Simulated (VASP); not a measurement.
Wanted: the native input for a VASP 6.6.1 run.

```yaml
Task: single point
Functional: PBE
Potentials_or_basis: VASP PAW PBE potentials, release 64 (Sn_d, C)
Cutoff: 600 eV
k_mesh: 8 × 8 × 2
Occupations: gaussian, width 0.2 eV
Spin: no spin polarisation
Dipole_correction: no
Further_INCAR_settings: ALGO = Normal; EDIFF = 1e-06; NBANDS = 23
```

The structure of Sn2C lies in POSCAR:

```
Sn2C
1.0
    3.3748736696     -0.0000000035      0.0000000000
   -1.6874368317      2.9227263342      0.0000000000
    0.0000000000      0.0000000000     13.7673421464
Sn C
2 1
Direct
    0.3333333333      0.6666666667      0.1059586807
    0.3333333333      0.6666666667      0.8940413193
    0.0000000000      0.0000000000      0.0000000000
```

The cell was generated, and may not be a known phase.

These files were run (other wordings do the same):

INCAR

```
SYSTEM = Sn2C
PREC = Accurate
ENCUT = 600
EDIFF = 1E-6
ISMEAR = 0
SIGMA = 0.2
LREAL = .FALSE.
LASPH = .TRUE.
NELM = 120
ALGO = Normal
ISIF = 2
LWAVE = .FALSE.
LCHARG = .FALSE.
GGA = PE
NBANDS = 23
GGA_COMPAT = .FALSE.
```

KPOINTS

```
regular mesh
0
G
  8 8 2
  0 0 0
```

Potentials or basis: VASP PAW PBE potentials, release 64 (Sn_d, C).

Launch:

```console
$ cat potpaw_PBE.64/Sn_d/POTCAR potpaw_PBE.64/C/POTCAR > POTCAR
$ mpirun -np 1 vasp_std > vasp.out
```

Results of the run:

| Quantity | Value |
| --- | --- |
| Largest force | 0.083 eV/Å |
| Band gap on the k mesh | zero (bands 16 and 17 overlap by 0.21 eV) |

Caveat: there is no dipole correction, which matters where the two faces differ; spin-orbit coupling is left out, which moves the levels of the heavy elements.

Run time: 82 s on 1 thread of Intel(R) Xeon(R) Processor (Emerald Rapids), on a shared host, peak memory 0.3 GiB.
